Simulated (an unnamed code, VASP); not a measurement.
**TiGe6Mo2 in VASP and in the unnamed code**

```xyz
9
Lattice="0.0000 -3.3373 0.0000 3.3373 0.0000 0.0000 -1.6687 1.6687 12.6353" Properties=species:S:1:pos:R:3 pbc="T T T"
Ti    1.6687   -1.6687    0.0000
Ge    0.0000    0.0000    1.4133
Ge    1.6687   -1.6687    5.5761
Ge    0.0000    0.0000    9.7629
Ge    1.6687   -1.6687   11.2219
Ge    1.6687   -1.6687    2.8724
Ge    0.0000    0.0000    7.0591
Mo    1.6687   -1.6687    8.3870
Mo    0.0000    0.0000    4.2482
```

Alike in both runs: task single point; functional PBE; k mesh 6 × 6 × 6; occupations gaussian, width 0.2 eV; no spin polarisation.

|  | VASP | unnamed code |
| --- | --- | --- |
| version | VASP 6.6.1 | unnamed code |
| potentials or method | VASP PAW PBE potentials, release 64 (Ti_sv, Ge_d, Mo_sv) | scalar-relativistic, plane waves, PAW |
| plane-wave cutoff (eV) | 520 | 420 |
| valence electrons in the cell | 124 | 124 |

```csv
,VASP,unnamed code,unnamed code less VASP
gap on the k mesh at the Fermi level (eV),none,none,-
pressure (GPa),0.3,0.1,-0.19
"traceless stress, the component that is largest in VASP (GPa)",-0.12,-0.14,-0.013
rms of the force components (eV/Å),0.034,0.032,-0.0011
```

Atom by atom the forces differ by 0.004 eV/Å (rms over components). A gap of «none» marks a metal or a gap that the smearing closes.

Run times:

- unnamed code: 4.5 s of wall time on 4 threads of an Arm Neoverse V1, started by `dft run input.yaml --threads 4 --pin off --max-ram 8192MiB --backend cpu --events-out ev --progress --plain --runs-dir out`.

Each run was timed once on a shared host, so it is rough. A time includes anything else that the run computed. The unnamed code was a development build. These times show the scale of the cost.
